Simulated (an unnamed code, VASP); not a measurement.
**Two plane-wave programs on PtS2**

```
Pt S
1.0
     3.55225    0.00000    0.00000
    -1.77612    3.07634    0.00000
     0.00000    0.00000    5.54969
Pt S
1 2
Cartesian
  0.0000 0.0000 0.0000
  0.0000 2.0509 1.2312
  1.7761 1.0254 4.3185
```

Alike in both runs: functional r2SCAN; k mesh 6 × 6 × 4; occupations gaussian, width 0.1 eV; no spin polarisation.

The unnamed code relaxed the structure, and its values are those at the end. VASP's run is a single point on that final structure, the one shown.

|  | VASP | unnamed code |
| --- | --- | --- |
| version | VASP 6.6.1 | unnamed code |
| potentials or method | VASP PAW PBE potentials, release 64 (Pt, S) | scalar-relativistic, plane waves, PAW |
| plane-wave cutoff (eV) | 550 | 500 |
| valence electrons in the cell | 22 | 30 |

VASP gave:

- gap on the k mesh at the Fermi level (eV): 1.46
- least direct gap on the mesh (eV): 1.81
- pressure (GPa): -0.1
- rms of the force components (eV/Å): 0.007

Q: What did the unnamed code give for the same quantities?

A: gap on the k mesh at the Fermi level (eV): 1.47; least direct gap on the mesh (eV): 1.82; pressure (GPa): -0.1; rms of the force components (eV/Å): 0.005.

VASP's potentials were made for PBE, not for r2SCAN. VASP's potentials hold 22 valence electrons a cell and the unnamed code's 30, so a difference there can come from the potentials and not from the codes.

Spin-orbit coupling is off throughout.

How long it took:

|  | unnamed code | VASP |
| --- | --- | --- |
| wall time | 22 s | not given |
| run on | 1 thread | 1 core |
| processor | Arm Neoverse V2 | Intel Xeon 8259CL |
| launch command | `dft run input.yaml --threads 1 --pin off --max-ram 2560MiB --backend cpu --events-out ev --progress --plain --runs-dir out` | `mpirun -np 1 vasp_std > vasp.out` |

Each run was timed once on a host shared with other jobs, which can slow it. The unnamed code's time covers its whole relaxation, of 6 steps. The unnamed code was a development build.
